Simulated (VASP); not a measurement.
Runs of VASP 6.6.1 on PbS2. The structure is that of space group P4_2/mnm (No. 136), or close to it. The cells are those of the table. 

```csv
cell,gap on the mesh (eV),pressure (GPa),largest force (eV/Å)
"a = 6.535, b = 6.535, c = 4.113 Å, 6 atoms",none,-2.4,0.11
"a = 6.385, b = 6.385, c = 3.929 Å, 6 atoms",none,(a),0.11
"a = 6.279, b = 6.279, c = 3.951 Å, 6 atoms",-,3.2,0.12
"a = 6.410, b = 6.410, c = 4.034 Å, 6 atoms",none,-0.1,0.01
"a = 6.345, b = 6.345, c = 3.993 Å, 6 atoms",(b),1.4,0.05
"a = 6.473, b = 6.473, c = 4.074 Å, 6 atoms",none,-1.4,0.07
```

Alike in all rows: task single point; level PBE; potentials or basis VASP PAW PBE potentials, release 64 (Pb_d, S); no spin polarisation; k mesh 4 × 4 × 6; cutoff (eV) 520; smearing fermi-dirac 0.02 eV.

**Question.** Fill in the values left out.

**Answer.** (a) 1.9; (b) 0.02.

Caveats: spin-orbit coupling is left out, which moves the levels of the heavy elements; semilocal functionals underestimate gaps, so a narrow gap can read as zero (at least some runs); the cell stands under pressure (at least some runs).

A k mesh can miss the band edges, and the runs leave out spin-orbit coupling on Pb.

A gap of «none» marks levels without a gap at the run's occupations.

Cost: 6 timed runs behind this (PBE single point; inputs of 6 atoms) took 84 s to 2 min of wall time each (median 97 s), on one MPI rank of Intel Xeon Platinum 8488C (Sapphire Rapids). Launch command: `mpirun -np 1 vasp_std > vasp.out`. The hosts were shared with other jobs, which can slow a run.
